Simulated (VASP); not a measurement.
Input of a VASP 6.6.1 run:

POSCAR

```
TiC
1.0
    0.0000000000      2.1640000000      2.1315400000
    2.1640000000      0.0000000000      2.1315400000
    2.1640000000      2.1640000000      0.0000000000
Ti C
1 1
Direct
    0.0000000000      0.0000000000      0.0000000000
    0.5000000000      0.5000000000      0.5000000000
```

File INCAR.step1:

```
SYSTEM = TiC
PREC = Accurate
ENCUT = 520
ISMEAR = 0
SIGMA = 0.15
LREAL = .FALSE.
LASPH = .TRUE.
NELM = 80
NBANDS = 15
GGA = PE
ALGO = Normal
EDIFF = 1E-4
LWAVE = .TRUE.
LCHARG = .FALSE.
```

Contents of INCAR.step2:

```
SYSTEM = TiC
PREC = Accurate
ENCUT = 520
EDIFF = 1E-6
ISMEAR = 0
SIGMA = 0.15
LREAL = .FALSE.
LASPH = .TRUE.
NELM = 80
ALGO = Normal
ISIF = 2
LWAVE = .FALSE.
LCHARG = .FALSE.
METAGGA = R2SCAN
LMIXTAU = .TRUE.
NBANDS = 15
ISTART = 1
```

File KPOINTS:

```
Automatic mesh
0
G
  18 18 18
  0 0 0
```

Potentials or basis: VASP PAW PBE potentials, release 64 (Ti_sv, C).

The run is started by

```sh
$ cat potpaw_PBE.64/Ti_sv/POTCAR potpaw_PBE.64/C/POTCAR > POTCAR
$ cp INCAR.step1 INCAR
$ mpirun -np 1 vasp_std > vasp.out
$ cp INCAR.step2 INCAR
$ mpirun -np 1 vasp_std > vasp.out
```

Problem. Estimate the band gap on the k mesh.

Solution. Zero (bands 8 and 9 overlap by 1.53 eV).

Problem. Estimate the pressure.

Solution. 5.2 GPa.

Stress tensor (GPa, compression positive):
```
2.91 0.00 0.00
0.00 2.91 0.00
0.00 0.00 9.64
```

Caveat: the cell differs from its parent crystal (strain +0.000 along x and y, -0.015 along z); the stress differs along the axes, from 3 to 10 GPa; the PAW data sets were made with another functional, which shifts forces and pressure a little.

Time and hardware: the r2SCAN single point behind this (2 atoms in its input) took 3.4 min of wall time on one MPI rank of Intel Xeon 6975P-C (Granite Rapids). The host was shared with other jobs, which can slow a run.
